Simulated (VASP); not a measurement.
# Nd3Si2I (P-4m2) in VASP: notebook

Runs on Nd3Si2I. Level: PBE. Tasks: single point, relaxation of cell and atoms.

Everything below comes from runs of VASP 6.6.1. Logs are shortened: lines on timing, memory, paths and dates and some standing lists are left out, and cuts for length are marked.

## Step 1: The cell of the first run

Symmetry: P-4m2, No. 115, tetragonal system. Conventional cell: a = 4.378 Å, b = 4.378 Å, c = 8.616 Å, α = 90.00°, β = 90.00°, γ = 90.00°. Nd (site symmetry -4m2) has 4 I at 3.10 Å and 4 Si at 3.38 Å and 4 Nd at 3.74 Å within 4.1 Å. Within 4.1 Å of Nd (site symmetry 2mm) lie 5 Si at 3.00 to 3.13 Å and 6 Nd at 3.74 to 4.00 Å and 2 I at 3.74 Å. Within 4.0 Å of Si (site symmetry 2mm) lie 7 Nd at 3.00 to 3.38 Å and 2 I at 3.38 Å. I (site symmetry -4m2) has 8 Nd at 3.10 to 3.74 Å and 4 Si at 3.38 Å within 4.1 Å.

The cell was built from a structure type or drawn by symmetry, and may not be a known phase.

## Step 2: Single point, PBE

The input, INCAR:

```
ALGO = Normal ; EDIFF = 1E-6
ENCUT = 500 ; GGA = PE
GGA_COMPAT = F ; ISIF = 2
ISMEAR = 0 ; LASPH = T
LCHARG = T ; LELF = T
LMAXMIX = 6 ; LREAL = F
LVHAR = T ; LWAVE = F
NBANDS = 33 ; NELM = 200
PREC = Accurate ; SIGMA = 0.15
```

The input, KPOINTS:

```
k-points
0
Gamma
  3 3 2
```

The input, POSCAR:

```
Nd3Si2I
1.0
    4.3784886258      0.0000000000      0.0000000000
    0.0000000000      4.3784886258      0.0000000000
    0.0000000000      0.0000000000      8.6156814301
Nd Si I
3 2 1
Direct
    0.5000000000      0.5000000000      0.0000000000
    0.0000000000      0.5000000000      0.3525976602
    0.5000000000      0.0000000000      0.6474023398
    0.0000000000      0.5000000000      0.7009507376
    0.5000000000      0.0000000000      0.2990492624
    0.0000000000      0.0000000000      0.0000000000
```

Potentials or basis: VASP PAW PBE potentials, release 64 (Nd_3, Si, I), 4f in core.

Command:

```sh
$ cat potpaw_PBE.64/Nd_3/POTCAR potpaw_PBE.64/Si/POTCAR potpaw_PBE.64/I/POTCAR > POTCAR
$ mpirun -np 1 vasp_std > vasp.out
```

OUTCAR:

```text
EDIFF = 1E-6
   ENCUT = 500
   GGA = PE
   ISIF = 2
   ISMEAR = 0
   LASPH = T
   LREAL = F
   NELM = 200
   PREC = Accurate

 ion  position               nearest neighbor table
   1  0.500  0.500  0.000-   6 3.10   6 3.10   6 3.10   6 3.10   5 3.38   4 3.38   4 3.38   5 3.38
                             2 3.74   3 3.74   3 3.74   2 3.74
   2  0.000  0.500  0.353-   4 3.00   5 3.13   5 3.13   5 3.13   5 3.13   1 3.74   1 3.74
   3  0.500  0.000  0.647-   5 3.00   4 3.13   4 3.13   4 3.13   4 3.13   1 3.74   1 3.74
   4  0.000  0.500  0.701-   2 3.00   3 3.13   3 3.13   3 3.13   3 3.13   1 3.38   1 3.38
   5  0.500  0.000  0.299-   3 3.00   2 3.13   2 3.13   2 3.13   2 3.13   1 3.38   1 3.38
   6  0.000  0.000  0.000-   1 3.10   1 3.10   1 3.10   1 3.10

  LATTYP: Found a simple tetragonal cell.
 ALAT       =     4.3784886258
 C/A-ratio  =     1.9677295447

  Lattice vectors:

 A1 = (   4.3784886258,   0.0000000000,   0.0000000000)
 A2 = (   0.0000000000,   4.3784886258,   0.0000000000)
 A3 = (   0.0000000000,   0.0000000000,   8.6156814301)

Analysis of symmetry for initial positions (statically):
=====================================================================
 Subroutine PRICEL returns:
 Original cell was already a primitive cell.

 Routine SETGRP: Setting up the symmetry group for a
 simple tetragonal supercell.

 Subroutine GETGRP returns: Found  8 space group operations
 (whereof  8 operations were pure point group operations)
 out of a pool of 16 trial point group operations.

The static configuration has the point symmetry D_2d.

Analysis of symmetry for dynamics (positions and initial velocities):
=====================================================================
 Subroutine PRICEL returns:
 Original cell was already a primitive cell.

 Routine SETGRP: Setting up the symmetry group for a
 simple tetragonal supercell.

 Subroutine GETGRP returns: Found  8 space group operations
 (whereof  8 operations were pure point group operations)
 out of a pool of 16 trial point group operations.

The dynamic configuration has the point symmetry D_2d.

 Subroutine INISYM returns: Found  8 space group operations
 (whereof  8 operations are pure point group operations),
 and found     1 'primitive' translations

----------------------------------------------------------------------------------------

                                     Primitive cell

  volume of cell :     165.1726

  direct lattice vectors                    reciprocal lattice vectors
     4.378488626  0.000000000  0.000000000     0.228389311  0.000000000  0.000000000
     0.000000000  4.378488626  0.000000000     0.000000000  0.228389311  0.000000000
     0.000000000  0.000000000  8.615681430     0.000000000  0.000000000  0.116067430

  length of vectors
     4.378488626  4.378488626  8.615681430     0.228389311  0.228389311  0.116067430

  position of ions in fractional coordinates (direct lattice)
     0.500000000  0.500000000  0.000000000
     0.000000000  0.500000000  0.352597660
     0.500000000  0.000000000  0.647402340
     0.000000000  0.500000000  0.700950738
     0.500000000  0.000000000  0.299049262
     0.000000000  0.000000000  0.000000000

  ion indices of the primitive-cell ions
   primitive index   ion index
                 1           1
                 2           2
                 3           3
                 4           4
                 5           5
                 6           6

----------------------------------------------------------------------------------------

 KPOINTS: k-points

Automatic generation of k-mesh.
 Grid dimensions read from file:
 generate k-points for:    3    3    2

 Generating k-lattice:

  Cartesian coordinates                     Fractional coordinates (reciprocal lattice)
     0.076129770  0.000000000  0.000000000     0.333333333  0.000000000  0.000000000
     0.000000000  0.076129770  0.000000000     0.000000000  0.333333333  0.000000000
     0.000000000  0.000000000  0.058033715     0.000000000  0.000000000  0.500000000

  Length of vectors
     0.076129770  0.076129770  0.058033715

  Shift w.r.t. Gamma in fractional coordinates (k-lattice)
     0.000000000  0.000000000  0.000000000

 Subroutine IBZKPT returns following result:
 ===========================================

 Found      6 irreducible k-points:

 Following reciprocal coordinates:
            Coordinates               Weight
  0.000000  0.000000  0.000000      1.000000
  0.333333  0.000000  0.000000      4.000000
  0.333333  0.333333  0.000000      4.000000
  0.000000  0.000000  0.500000      1.000000
  0.333333  0.000000  0.500000      4.000000
  0.333333  0.333333  0.500000      4.000000
   k-points           NKPTS =      6   k-points in BZ     NKDIM =      6   number of bands    NBANDS=     33
   number of dos      NEDOS =    301   number of ions     NIONS =      6
   total plane-waves  NPLWV =  65536
   dimension x,y,z NGX =    32 NGY =   32 NGZ =   64
[... 36 lines left out ...]
  Fermi-wavevector in a.u.,A,eV,Ry     =   1.084366  2.049155 15.998405  1.175850
  Thomas-Fermi vector in A             =   2.220454
   LORBIT       =      0    0 simple, 1 ext, 2 COOP (PROOUT), +10 PAW based schemes
   GGA     = PE    functional components
   LHFCALC =     F    Hartree Fock is set to
   AEXX    =    0.0000 exact exchange contribution
   IVDW    =     0    specifies the selected vdW correction
   LEPSILON=     F    determine dielectric tensor
   LRPA    =     F    only Hartree local field effects (RPA)
 non-spin polarized calculation
 Gauss-broadening in eV      SIGMA  =   0.15
  energy-cutoff  :      500.00
  volume of cell :      165.17
 maximum number of plane-waves:      4207
 NGX is ok and might be reduce to    32
   NGX = 15   NGY = 15   NGZ = 31

 number of electron      48.0000000 magnetization

 Free energy of the ion-electron system (eV)
  ---------------------------------------------------
  ext. energy  EPLUGINS =         0.00000000
  ---------------------------------------------------
  free energy    TOTEN  =       -29.56770362 eV

  energy without entropy =      -29.52104388  energy(sigma->0) =      -29.54437375

 E-fermi :   5.4043     XC(G=0):  -9.9481

 val. band max:        5.2595648789   @ k =   0.3333   0.3333   0.0000
 cond. band min:       5.4822540382   @ k =   0.3333   0.0000   0.0000
 fundamental gap:      0.2226891593
 Fermi energy:         5.4042684807

 k-point     1 :       0.0000    0.0000    0.0000
  band No.  band energies     occupation
      1     -33.2053      2.00000
      2     -32.4710      2.00000
      3     -32.4444      2.00000
      4     -14.4969      2.00000
      5     -14.4969      2.00000
      6     -14.2917      2.00000
[... 25 lines left out ...]
     32       7.1513      0.00000
     33       7.3435      0.00000

 k-point     2 :       0.3333    0.0000    0.0000
  band No.  band energies     occupation
      1     -33.2006      2.00000
      2     -32.4612      2.00000
      3     -32.4479      2.00000
      4     -14.7310      2.00000
      5     -14.4650      2.00000
      6     -14.2802      2.00000
[... 25 lines left out ...]
     32       8.4338      0.00000
     33       8.6849      0.00000

 k-point     3 :       0.3333    0.3333    0.0000
  band No.  band energies     occupation
      1     -33.1958      2.00000
      2     -32.4548      2.00000
      3     -32.4481      2.00000
      4     -14.6589      2.00000
      5     -14.6089      2.00000
      6     -14.2505      2.00000
[... 25 lines left out ...]
     32       8.7177      0.00000
     33       8.9131      0.00000

 k-point     4 :       0.0000    0.0000    0.5000
  band No.  band energies     occupation
      1     -33.2053      2.00000
      2     -32.4719      2.00000
      3     -32.4436      2.00000
      4     -14.4965      2.00000
      5     -14.4965      2.00000
      6     -14.3051      2.00000
[... 25 lines left out ...]
     32       7.1400      0.00000
     33       7.8126      0.00000

 k-point     5 :       0.3333    0.0000    0.5000
  band No.  band energies     occupation
      1     -33.2006      2.00000
      2     -32.4616      2.00000
      3     -32.4475      2.00000
      4     -14.7331      2.00000
      5     -14.4649      2.00000
      6     -14.2680      2.00000
[... 25 lines left out ...]
     32       8.3738      0.00000
     33       8.6685      0.00000

 k-point     6 :       0.3333    0.3333    0.5000
  band No.  band energies     occupation
      1     -33.1958      2.00000
      2     -32.4550      2.00000
      3     -32.4479      2.00000
      4     -14.6590      2.00000
      5     -14.6111      2.00000
      6     -14.2493      2.00000
[... 25 lines left out ...]
     32       8.5237      0.00000
     33       8.8115      0.00000

------------------------ aborting loop because EDIFF is reached ----------------------------------------

  FORCE on cell =-STRESS in cart. coord.  units (eV):
  Direction    XX          YY          ZZ          XY          YZ          ZX
  --------------------------------------------------------------------------------------
  -------------------------------------------------------------------------------------
  Total        0.0712805      0.0712805     -0.1487785      0.0000000      0.0000000      0.0000000
  in kB        0.6914225      0.6914225     -1.4431544      0.0000000      0.0000000      0.0000000
  external PRESSURE =      -0.0201031 kB  Pullay stress =       0.0000000 kB

 VOLUME and BASIS-vectors are now :
 -----------------------------------------------------------------------------
  energy-cutoff  :      500.00
  volume of cell :      165.17
      direct lattice vectors                 reciprocal lattice vectors
     4.378488626  0.000000000  0.000000000     0.228389311  0.000000000  0.000000000
     0.000000000  4.378488626  0.000000000     0.000000000  0.228389311  0.000000000
     0.000000000  0.000000000  8.615681430     0.000000000  0.000000000  0.116067430

 POSITION                                       TOTAL-FORCE (eV/Angst)
 -----------------------------------------------------------------------------------
      2.18924      2.18924      0.00000         0.000000      0.000000      0.000000
      0.00000      2.18924      3.03787         0.000000     -0.000000      0.027739
      2.18924      0.00000      5.57781         0.000000     -0.000000     -0.027739
      0.00000      2.18924      6.03917         0.000000     -0.000000     -0.001340
      2.18924      0.00000      2.57651         0.000000     -0.000000      0.001340
      0.00000      0.00000      0.00000         0.000000     -0.000000      0.000000
 -----------------------------------------------------------------------------------
    total drift:                                0.000000     -0.000000     -0.000000

  FREE ENERGIE OF THE ION-ELECTRON SYSTEM (eV)
  ---------------------------------------------------
  free  energy   TOTEN  =       -29.5677036202 eV

  energy  without entropy=      -29.5210438795  energy(sigma->0) =      -29.54437375
```

Wall time 30 s (1 thread of AMD EPYC 7R13 (Zen 3), shared host); peak memory 0.21 GiB.

Results:

* Free energy: -29.5677 eV
* Pressure: 0.0 GPa
* Largest force: 0.028 eV/Å
* Band gap on the k mesh: zero (bands 24 and 25 overlap by 0.35 eV)

Forces on the atoms (eV/Å):
```
Nd   0.000  0.000  0.000
Nd   0.000  0.000  0.028
Nd   0.000  0.000 -0.028
Si   0.000  0.000 -0.001
Si   0.000  0.000  0.001
I    0.000  0.000  0.000
```

Stress tensor (GPa, compression positive):
```
 0.07  0.00  0.00
 0.00  0.07  0.00
 0.00  0.00 -0.14
```

Caveat: the k points lie up to 0.48 Å⁻¹ apart; spin-orbit coupling is left out, which moves the levels of the heavy elements; the 4f electrons are frozen in the core, so they carry no moment and show no levels; the run has no spin polarisation. Spin polarisation is off, so any magnetic state and its effect on volume and gap are missing.

## Step 3: Single point, PBE

The input, INCAR:

```
ALGO = Normal
EDIFF = 1E-6
ENCUT = 500
GGA = PE
GGA_COMPAT = False
ISIF = 2
ISMEAR = 0
LASPH = True
LCHARG = False
LMAXMIX = 6
LREAL = False
LWAVE = False
NBANDS = 33
NELM = 200
PREC = Accurate
SIGMA = 0.1
```

The input, KPOINTS:

```
k-points
0
Gamma
  4 4 2
```

POSCAR is that of step 2.

Potentials or basis: VASP PAW PBE potentials, release 64 (Nd_3, Si, I), 4f in core.

Command:

```sh
$ cat potpaw_PBE.64/Nd_3/POTCAR potpaw_PBE.64/Si/POTCAR potpaw_PBE.64/I/POTCAR > POTCAR
$ mpirun -np 1 vasp_std > vasp.out
```

It took 24 s on 1 thread of Intel Xeon 6975P-C (Granite Rapids), shared host; peak memory 0.27 GiB.

The run converged. Its results:

- Free energy: -29.5685 eV
- Pressure: 0.2 GPa
- Largest force: 0.119 eV/Å
- Band gap on the k mesh: zero (bands 24 and 25 overlap by 0.59 eV)

Forces in eV/Å, atoms in the order of the input:
```
Nd   0.000  0.000  0.000
Nd   0.000  0.000  0.119
Nd   0.000  0.000 -0.119
Si   0.000  0.000  0.027
Si   0.000  0.000 -0.027
I    0.000  0.000  0.000
```

Stress tensor (GPa, compression positive):
```
0.11 0.00 0.00
0.00 0.11 0.00
0.00 0.00 0.31
```

Levels at points of the mesh, in eV from the Fermi level:
```csv
k point,band 20,band 21,band 22,band 23,band 24,band 25,band 26,band 27,band 28,band 29
"(0.00, 0.00, 0.00)",-1.45,-0.85,-0.85,-0.60,0.14,0.44,0.76,0.76,0.83,1.55
"(0.50, 0.00, 0.00)",-1.85,-1.46,-1.38,-1.14,-0.63,0.77,1.28,1.42,1.55,1.98
"(0.50, 0.50, 0.00)",-1.89,-1.89,-1.10,-0.85,-0.45,0.12,0.66,1.91,2.49,2.53
"(0.00, 0.00, 0.50)",-1.61,-0.61,-0.61,-0.47,0.48,0.51,0.55,0.55,0.91,1.02
"(0.50, 0.00, 0.50)",-2.49,-1.34,-1.03,-0.89,-0.51,0.73,1.06,1.15,1.58,2.18
"(0.50, 0.50, 0.50)",-1.01,-1.01,-1.00,-0.88,-0.56,-0.11,0.94,0.94,1.78,1.89
```

Caveat: the k points lie up to 0.36 Å⁻¹ apart, too coarse for converged energies and pressures of a metal; spin-orbit coupling is left out, which moves the levels of the heavy elements; the 4f electrons are frozen in the core, so they carry no moment and show no levels; the run has no spin polarisation. Spin polarisation is off, so any magnetic state and its effect on volume and gap are missing.

## Step 4: Relaxation of cell and atoms, PBE

This run uses another cell than the first one, of 26.50 Å³/atom.

The input, INCAR:

```
SYSTEM = Nd3Si2I
ALGO = Normal
EDIFF = 1E-7
EDIFFG = -0.08
ENCUT = 500
GGA = PE
GGA_COMPAT = .FALSE.
IBRION = 2
ISIF = 3
ISMEAR = 0
LASPH = .TRUE.
LCHARG = .FALSE.
LMAXMIX = 6
LREAL = .FALSE.
LWAVE = .FALSE.
NELM = 200
NELMIN = 4
NSW = 36
PREC = Accurate
SIGMA = 0.15
```

The input, KPOINTS:

```
k-points
0
G
  3 3 2
  0 0 0
```

The input, POSCAR:

```
Nd3Si2I
1.0
    4.1609579900      0.0000000000      0.0000000000
    0.0000000000      4.1609579900      0.0000000000
    0.0000000000      0.0000000000      9.1839070900
Nd Si I
3 2 1
Direct
    0.5000000000      0.5000000000      0.0000000000
    0.0000000000      0.5000000000      0.3835000100
    0.5000000000      0.0000000000      0.6164999900
    0.0000000000      0.5000000000      0.7365000200
    0.5000000000      0.0000000000      0.2634999800
    0.0000000000      0.0000000000      0.0000000000
```

Command:

```sh
$ cat potpaw_PBE.64/Nd_3/POTCAR potpaw_PBE.64/Si/POTCAR potpaw_PBE.64/I/POTCAR > POTCAR
$ mpirun -np 1 vasp_std > vasp.out
```

Run time: 2.3 min. Hardware: 1 thread of Intel Xeon 6975P-C (Granite Rapids), shared host; peak memory 0.26 GiB.

It converged, with:

```
Free energy                           : -29.5662 eV
Relaxed volume                        : 27.50 Å³/atom
Relaxed cell                          : a = 4.384 Å, b = 4.384 Å, c = 8.587 Å, α = 90.00°, β = 90.00°, γ = 90.00°
Space group after relaxing (to 0.1 Å) : P-4m2 (No. 115)
Energy gained by relaxing             : 192.1 meV/atom
Ionic steps                           : 10
Pressure after relaxing               : 0.0 GPa
Largest force after relaxing          : 0.072 eV/Å
Band gap on the k mesh                : zero (bands 24 and 25 overlap by 0.36 eV)
```

Forces on the atoms (eV/Å):
```
Nd   0.000  0.000  0.000
Nd   0.000  0.000  0.012
Nd   0.000  0.000 -0.012
Si   0.000  0.000 -0.072
Si   0.000  0.000  0.072
I    0.000  0.000  0.000
```

The path:
| step | energy change (eV) | largest force (eV/Å) | pressure (GPa) | volume (Å³) |
| --- | --- | --- | --- | --- |
| 1 | 0.0000 | 1.2137 | 4.33 | 159.01 |
| 2 | -0.6069 | 1.1162 | -2.50 | 175.68 |
| 3 | -0.6077 | 1.1096 | -2.63 | 176.11 |
| 4 | -0.8791 | 0.7193 | -1.04 | 169.32 |
| 5 | -0.9184 | 0.9107 | 0.22 | 165.26 |
| 6 | -1.0689 | 0.5540 | 0.70 | 163.18 |
| 7 | -1.1308 | 0.1399 | 1.48 | 160.91 |
| 8 | -1.1368 | 0.1207 | -1.25 | 168.45 |
| 9 | -1.1513 | 0.0930 | -0.07 | 164.94 |
| 10 | -1.1525 | 0.0720 | -0.04 | 165.00 |

Final structure:
```
Nd Si I
1.0
     4.38360    0.00000    0.00000
     0.00000    4.38360    0.00000
     0.00000    0.00000    8.58658
Nd Si I
3 2 1
Direct
  0.50000 0.50000 0.00000
  0.00000 0.50000 0.35310
  0.50000 0.00000 0.64690
  0.00000 0.50000 0.70322
  0.50000 0.00000 0.29678
  0.00000 0.00000 0.00000
```

Levels at points of the mesh, in eV from the Fermi level:
```
           k point  band 20  band 21  band 22  band 23  band 24  band 25  band 26  band 27  band 28
(0.00, 0.00, 0.00)    -1.50    -0.95    -0.95    -0.64     0.11     0.40     0.70     0.70     0.79
(0.00, 0.00, 0.50)    -1.65    -0.71    -0.71    -0.52     0.43     0.47     0.47     0.47     0.93
```

Caveat: the k points lie up to 0.48 Å⁻¹ apart in the final cell; spin-orbit coupling is left out, which moves the levels of the heavy elements; the 4f electrons are frozen in the core, so they carry no moment and show no levels; the run has no spin polarisation; the relaxation stopped at a loose force limit of 0.08 eV/Å, so its end isn't a converged minimum.

## Step 5: The runs side by side

```tsv
task	cell	k mesh	smearing	gap on the mesh (eV)	pressure (GPa)	largest force (eV/Å)
single point	a = 4.378, b = 4.378, c = 8.616 Å, 6 atoms, atomic positions A	3 × 3 × 2	gaussian 0.15 eV	none	0.0	0.03
single point	a = 4.378, b = 4.378, c = 8.616 Å, 6 atoms, atomic positions A	4 × 4 × 2	gaussian 0.1 eV	none	0.2	0.12
relaxation of cell and atoms	relaxed from a = 4.161, b = 4.161, c = 9.184 Å, 6 atoms, atomic positions B	3 × 3 × 2	gaussian 0.15 eV	none	0.0	0.07
```

Alike in all rows: level PBE; potentials or basis VASP PAW PBE potentials, release 64 (Nd_3, Si, I), 4f in core; no spin polarisation; cutoff (eV) 500.

Caveats: all runs use coarse meshes; spin-orbit coupling is left out, which moves the levels of the heavy elements; the 4f electrons are frozen in the core, so they carry no moment and show no levels; the run has no spin polarisation; the relaxation stopped at a loose force limit of 0.08 eV/Å, so its end isn't a converged minimum (at least some runs).

Total energies depend on the potentials used, so only differences within one code and one set of settings carry meaning.
